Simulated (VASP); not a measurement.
## Zn2SiN2: single point with PBE

Crystal: Zn2SiN2.

```
Zn Si N
1.0
     5.08951    0.00000    0.00000
    -2.54476    4.40765    0.00000
     0.00000    0.00000    3.54697
Zn Si N
2 1 2
Direct
  0.33333 0.66667 0.50000
  0.66667 0.33333 0.50000
  0.00000 0.00000 0.50000
  0.33333 0.66667 0.00000
  0.66667 0.33333 0.00000
```

The cell was generated, and may not be a known phase.

| Property | Result |
| --- | --- |
| Program | VASP 6.6.1 |
| Task | single point |
| Functional | PBE |
| Potentials or basis | VASP PAW PBE potentials, release 64 (Zn, Si, N) |
| Cutoff | 600 eV |
| k mesh | 6 × 6 × 6 |
| Occupations | gaussian, width 0.1 eV |
| Spin | no spin polarisation |

| Property | Result |
| --- | --- |
| Pressure | 0.6 GPa |
| Band gap on the k mesh | zero (bands 19 and 20 overlap by 0.68 eV) |

Stress tensor (GPa, compression positive):
```
-0.01  0.00  0.00
 0.00 -0.01  0.00
 0.00  0.00  1.86
```

Levels at points of the mesh, in eV from the Fermi level:
```csv
k point,band 17,band 18,band 19,band 20,band 21,band 22
"(0.00, 0.00, 0.00)",-2.95,-2.11,-2.11,1.44,1.44,1.78
"(0.50, 0.00, 0.00)",-2.02,-1.66,-0.57,-0.03,0.98,2.66
"(0.00, 0.00, 0.50)",-1.10,-1.03,0.06,0.06,0.08,0.08
"(0.50, 0.00, 0.50)",-1.42,-1.24,-0.03,0.53,0.65,1.79
```

Run time: 2.4 min on 1 thread of Intel Xeon 8259CL, with other jobs on the host, peak memory 0.25 GiB.
